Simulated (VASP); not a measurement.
CdS: single point with LDA

The system is CdS.

```
CELL_PARAMETERS angstrom
0.00000 2.87865 2.87865
2.87865 0.00000 2.87865
2.87865 2.87865 0.00000
ATOMIC_POSITIONS crystal
Cd 0.00000 0.00000 0.00000
S 0.75000 0.75000 0.75000
```

```json
{
 "Program": "VASP 6.6.1",
 "Task": "single point",
 "Functional": "LDA",
 "Potentials or basis": "VASP PAW LDA potentials, release 64 (Cd, S)",
 "Cutoff": "500 eV",
 "k mesh": "6 × 6 × 6",
 "Occupations": "gaussian, width 0.02 eV",
 "Spin": "no spin polarisation"
}
```

```
Pressure               : 0.5 GPa
Band gap on the k mesh : 0.97 eV
```

Levels at points of the mesh, in eV from the valence-band top:
| k point | band 7 | band 8 | band 9 | band 10 | band 11 | band 12 |
| --- | --- | --- | --- | --- | --- | --- |
| (0.00, 0.00, 0.00) | 0.00 | 0.00 | 0.00 | 0.97 | 6.35 | 6.35 |
| (0.50, 0.00, 0.00) | -4.77 | -0.83 | -0.83 | 2.84 | 6.84 | 6.84 |
| (0.50, 0.50, 0.00) | -4.23 | -2.07 | -2.07 | 3.24 | 4.21 | 9.13 |

It took 21 s on 1 thread of Intel(R) Xeon(R) Processor (Emerald Rapids), on a shared host, peak memory 0.15 GiB.
